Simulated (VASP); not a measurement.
# Ge (Fd-3m) in VASP: single point with LDA

Aim: the single point of Ge with LDA.

Program: VASP 6.6.1. These are calculated values, not measurements. Logs are shortened: lines on timing, memory, paths and dates and some standing lists are left out, and cuts for length are marked.

**1. The cell of the first run**

Symmetry: Fd-3m, No. 227, cubic system. Conventional cell: a = 5.622 Å, b = 5.622 Å, c = 5.622 Å, α = 90.00°, β = 90.00°, γ = 90.00°. Within 3.2 Å of Ge (site symmetry -43m) lie 4 Ge at 2.43 Å.

**2. Single point, LDA**

INCAR reads:

```
ALGO = Normal
EDIFF = 1E-6
ENCUT = 500
GGA_COMPAT = F
ISIF = 2
ISMEAR = 0
LASPH = T
LCHARG = F
LREAL = F
LWAVE = F
NBANDS = 21
NELM = 120
PREC = Accurate
SIGMA = 0.1
```

KPOINTS reads:

```
k-points
0
Gamma
  12 12 12
```

POSCAR reads:

```
Ge
1.0
    0.0000000000      2.8109399904      2.8109399904
    2.8109399904      0.0000000000      2.8109399904
    2.8109399904      2.8109399904      0.0000000000
Ge
2
Direct
    0.0000000000      0.0000000000      0.0000000000
    0.2500000000      0.2500000000      0.2500000000
```

Potentials or basis: VASP PAW LDA potentials, release 64 (Ge_d).

Command:

```console
cat potpaw_LDA.64/Ge_d/POTCAR > POTCAR
mpirun -np 1 vasp_std > vasp.out
```

OUTCAR:

```text
EDIFF = 1E-6
   ENCUT = 500
   ISIF = 2
   ISMEAR = 0
   LASPH = T
   LREAL = F
   NELM = 120
   PREC = Accurate

 ion  position               nearest neighbor table
   1  0.000  0.000  0.000-   2 2.43   2 2.43   2 2.43   2 2.43
   2  0.250  0.250  0.250-   1 2.43   1 2.43   1 2.43   1 2.43

  LATTYP: Found a face centered cubic cell.
 ALAT       =     5.6218799808

  Lattice vectors:

 A1 = (   0.0000000000,   2.8109399904,   2.8109399904)
 A2 = (   2.8109399904,   0.0000000000,   2.8109399904)
 A3 = (   2.8109399904,   2.8109399904,   0.0000000000)

Analysis of symmetry for initial positions (statically):
=====================================================================
 Subroutine PRICEL returns:
 Original cell was already a primitive cell.

 Routine SETGRP: Setting up the symmetry group for a
 face centered cubic supercell.

 Subroutine GETGRP returns: Found 48 space group operations
 (whereof 24 operations were pure point group operations)
 out of a pool of 48 trial point group operations.

The static configuration has the point symmetry T_d .
 The point group associated with its full space group is O_h .

Analysis of symmetry for dynamics (positions and initial velocities):
=====================================================================
 Subroutine PRICEL returns:
 Original cell was already a primitive cell.

 Routine SETGRP: Setting up the symmetry group for a
 face centered cubic supercell.

 Subroutine GETGRP returns: Found 48 space group operations
 (whereof 24 operations were pure point group operations)
 out of a pool of 48 trial point group operations.

The dynamic configuration has the point symmetry T_d .
 The point group associated with its full space group is O_h .

 Subroutine INISYM returns: Found 48 space group operations
 (whereof 24 operations are pure point group operations),
 and found     1 'primitive' translations

----------------------------------------------------------------------------------------

                                     Primitive cell

  volume of cell :      44.4206

  direct lattice vectors                    reciprocal lattice vectors
     0.000000000  2.810939990  2.810939990    -0.177876441  0.177876441  0.177876441
     2.810939990  0.000000000  2.810939990     0.177876441 -0.177876441  0.177876441
     2.810939990  2.810939990  0.000000000     0.177876441  0.177876441 -0.177876441

  length of vectors
     3.975269457  3.975269457  3.975269457     0.308091032  0.308091032  0.308091032

  position of ions in fractional coordinates (direct lattice)
     0.000000000  0.000000000  0.000000000
     0.250000000  0.250000000  0.250000000

  ion indices of the primitive-cell ions
   primitive index   ion index
                 1           1
                 2           2

----------------------------------------------------------------------------------------

 KPOINTS: k-points

Automatic generation of k-mesh.
 Grid dimensions read from file:
 generate k-points for:   12   12   12

 Generating k-lattice:

  Cartesian coordinates                     Fractional coordinates (reciprocal lattice)
    -0.014823037  0.014823037  0.014823037     0.083333333  0.000000000  0.000000000
     0.014823037 -0.014823037  0.014823037     0.000000000  0.083333333  0.000000000
     0.014823037  0.014823037 -0.014823037     0.000000000  0.000000000  0.083333333

  Length of vectors
     0.025674253  0.025674253  0.025674253

  Shift w.r.t. Gamma in fractional coordinates (k-lattice)
     0.000000000  0.000000000  0.000000000

 Subroutine IBZKPT returns following result:
 ===========================================

 Found     72 irreducible k-points:

 Following reciprocal coordinates:
            Coordinates               Weight
  0.000000  0.000000  0.000000      1.000000
  0.083333  0.000000  0.000000      8.000000
  0.166667  0.000000  0.000000      8.000000
  0.250000  0.000000  0.000000      8.000000
  0.333333  0.000000  0.000000      8.000000
  0.416667  0.000000  0.000000      8.000000
[... 16 lines left out ...]
  0.500000  0.166667  0.000000     24.000000
 -0.416667  0.166667  0.000000     24.000000
 [... further k-points ...]
   k-points           NKPTS =     72   k-points in BZ     NKDIM =     72   number of bands    NBANDS=     21
   number of dos      NEDOS =    301   number of ions     NIONS =      2
   total plane-waves  NPLWV =  27000
   dimension x,y,z NGX =    30 NGY =   30 NGZ =   30
   dimension x,y,z NGXF=    60 NGYF=   60 NGZF=   60
   ions per type =               2
   NGX,Y,Z   is equivalent  to a cutoff of  12.55, 12.55, 12.55 a.u.
   NGXF,Y,Z  is equivalent  to a cutoff of  25.09, 25.09, 25.09 a.u.
 SYSTEM =  unknown system
   PREC   = accura    normal or accurate (medium, high low for compatibility)
   ISTART =      0    job   : 0-new  1-cont  2-samecut
   ICHARG =      2    charge: 1-file 2-atom 10-const
   ISPIN  =      1    spin polarized calculation?
   LNONCOLLINEAR =      F non collinear calculations
   LSORBIT =      F    spin-orbit coupling
   LASPH  =      T    aspherical Exc in radial PAW
   ENCUT  =  500.0 eV  36.75 Ry    6.06 a.u.   7.25  7.25  7.25*2*pi/ulx,y,z
   NELM   =    120;   NELMIN=  2; NELMDL= -5     # of ELM steps
   EDIFF  = 0.1E-05   stopping-criterion for ELM
   LREAL  =      F    real-space projection
[... 7 lines left out ...]
   TEBEG  =    0.0;   TEEND  =   0.0 temperature during run
   PSTRESS=    0.0 pullay stress
   NELECT =      28.0000    total number of electrons
   NUPDOWN=      -1.0000    fix difference up-down
   EMIN   =  10.00;   EMAX   =-10.00  energy-range for DOS
   EFERMI =   0.00;   METHOD = LEGACY
   ISMEAR =     0;   SIGMA  =   0.10  broadening in eV -4-tet -1-fermi 0-gaus
   EFERMI_NEDOS =   21; number of points for ismear=-14 and -15
   IALGO  =     38    algorithm
   IMIX   =      4    mixing-type and parameters
     AMIX     =   0.40;   BMIX     =  1.00
     AMIX_MAG =   1.60;   BMIX_MAG =  1.00
  volume/ion in A,a.u.               =      22.21       149.88
  Fermi-wavevector in a.u.,A,eV,Ry     =   1.403673  2.652557 26.807529  1.970298
  Thomas-Fermi vector in A             =   2.526311
   LORBIT       =      0    0 simple, 1 ext, 2 COOP (PROOUT), +10 PAW based schemes
   GGA     = CA    functional components
   LHFCALC =     F    Hartree Fock is set to
   AEXX    =    0.0000 exact exchange contribution
   IVDW    =     0    specifies the selected vdW correction
   LEPSILON=     F    determine dielectric tensor
   LRPA    =     F    only Hartree local field effects (RPA)
 non-spin polarized calculation
 Gauss-broadening in eV      SIGMA  =   0.10
  energy-cutoff  :      500.00
  volume of cell :       44.42
 maximum number of plane-waves:      1158
 NGX is ok and might be reduce to    30

 number of electron      28.0000032 magnetization

 Free energy of the ion-electron system (eV)
  ---------------------------------------------------
  ext. energy  EPLUGINS =         0.00000000
  ---------------------------------------------------
  free energy    TOTEN  =       -10.39086892 eV

  energy without entropy =      -10.39065055  energy(sigma->0) =      -10.39075973

 E-fermi :   4.9441     XC(G=0): -10.3787

 val. band max:        4.9426106365   @ k =   0.0000   0.0000   0.0000
 cond. band min:       5.0363777399   @ k =   0.5000   0.0000   0.0000
 fundamental gap:      0.0937671034
 Fermi energy:         4.9440906891

 k-point     1 :       0.0000    0.0000    0.0000
  band No.  band energies     occupation
      1     -20.0566      2.00000
      2     -20.0566      2.00000
      3     -20.0566      2.00000
      4     -20.0183      2.00000
      5     -20.0183      2.00000
      6     -19.7971      2.00000
[... 13 lines left out ...]
     20      14.5139      0.00000
     21      14.5139      0.00000

 k-point     2 :       0.0833    0.0000    0.0000
  band No.  band energies     occupation
      1     -20.0611      2.00000
      2     -20.0611      2.00000
      3     -20.0554      2.00000
      4     -20.0122      2.00000
      5     -20.0122      2.00000
      6     -19.8040      2.00000
[... 13 lines left out ...]
     20      13.8858      0.00000
     21      13.8858      0.00000

 k-point     3 :       0.1667    0.0000    0.0000
  band No.  band energies     occupation
      1     -20.0691      2.00000
      2     -20.0691      2.00000
      3     -20.0521      2.00000
      4     -20.0000      2.00000
      5     -20.0000      2.00000
      6     -19.8146      2.00000
[... 13 lines left out ...]
     20      13.3003      0.00000
     21      13.3003      0.00000

 k-point     4 :       0.2500    0.0000    0.0000
  band No.  band energies     occupation
      1     -20.0756      2.00000
      2     -20.0756      2.00000
      3     -20.0475      2.00000
      4     -19.9883      2.00000
      5     -19.9883      2.00000
      6     -19.8236      2.00000
[... 13 lines left out ...]
     20      13.2776      0.00000
     21      13.2776      0.00000

 k-point     5 :       0.3333    0.0000    0.0000
  band No.  band energies     occupation
      1     -20.0797      2.00000
      2     -20.0797      2.00000
      3     -20.0429      2.00000
      4     -19.9800      2.00000
      5     -19.9800      2.00000
      6     -19.8294      2.00000
[... 13 lines left out ...]
     20      13.9316      0.00000
     21      13.9316      0.00000
[... 382 lines left out ...]
     20      14.5748      0.00000
     21      15.2822      0.00000

 k-point    22 :       0.4167    0.1667    0.0000
  band No.  band energies     occupation
      1     -20.0955      2.00000
      2     -20.0821      2.00000
      3     -20.0321      2.00000
      4     -19.9694      2.00000
      5     -19.9477      2.00000
      6     -19.8789      2.00000
[... 13 lines left out ...]
     20      15.1742      0.00000
     21      16.1628      0.00000

 k-point    23 :       0.5000    0.1667    0.0000
  band No.  band energies     occupation
      1     -20.0997      2.00000
      2     -20.0858      2.00000
      3     -20.0207      2.00000
      4     -19.9602      2.00000
      5     -19.9515      2.00000
      6     -19.8716      2.00000
[... 13 lines left out ...]
     20      15.9368      0.00000
     21      16.2183      0.00000

 k-point    24 :      -0.4167    0.1667    0.0000
  band No.  band energies     occupation
      1     -20.0999      2.00000
      2     -20.0884      2.00000
      3     -20.0147      2.00000
      4     -19.9612      2.00000
      5     -19.9534      2.00000
      6     -19.8574      2.00000
[... 13 lines left out ...]
     20      14.6442      0.00000
     21      15.2262      0.00000

 [... further k-points ...]

------------------------ aborting loop because EDIFF is reached ----------------------------------------

  FORCE on cell =-STRESS in cart. coord.  units (eV):
  Direction    XX          YY          ZZ          XY          YZ          ZX
  --------------------------------------------------------------------------------------
  -------------------------------------------------------------------------------------
  Total        0.0389801      0.0389801      0.0389801      0.0000000     -0.0000000      0.0000000
  in kB        1.4059448      1.4059448      1.4059448      0.0000000     -0.0000000      0.0000000
  external PRESSURE =       1.4059448 kB  Pullay stress =       0.0000000 kB

 VOLUME and BASIS-vectors are now :
 -----------------------------------------------------------------------------
  energy-cutoff  :      500.00
  volume of cell :       44.42
      direct lattice vectors                 reciprocal lattice vectors
     0.000000000  2.810939990  2.810939990    -0.177876441  0.177876441  0.177876441
     2.810939990  0.000000000  2.810939990     0.177876441 -0.177876441  0.177876441
     2.810939990  2.810939990  0.000000000     0.177876441  0.177876441 -0.177876441

 POSITION                                       TOTAL-FORCE (eV/Angst)
 -----------------------------------------------------------------------------------
      0.00000      0.00000      0.00000        -0.000000     -0.000000     -0.000000
      1.40547      1.40547      1.40547         0.000000      0.000000      0.000000
 -----------------------------------------------------------------------------------
    total drift:                                0.000000      0.000000      0.000000

  FREE ENERGIE OF THE ION-ELECTRON SYSTEM (eV)
  ---------------------------------------------------
  free  energy   TOTEN  =       -10.3908689203 eV

  energy  without entropy=      -10.3906505457  energy(sigma->0) =      -10.39075973
```

Wall time 32 s (1 thread of Intel Xeon 8481C, shared host); peak memory 0.18 GiB.

What came out:

```
Free energy            : -10.3909 eV
Pressure               : 0.1 GPa
Band gap on the k mesh : 0.03 eV
```

Levels at points of the mesh, in eV from the valence-band top:
```tsv
k point	band 12	band 13	band 14	band 15	band 16	band 17
(0.00, 0.00, 0.00)	0.00	0.00	0.00	0.03	2.54	2.54
(0.50, 0.00, 0.00)	-7.72	-1.43	-1.43	0.13	3.73	3.73
(0.50, 0.50, 0.00)	-9.00	-3.14	-3.14	0.64	0.64	9.57
```

A k mesh can miss the band edges.

The gap in the log of VASP goes by the Fermi energy; the results here count the filled bands.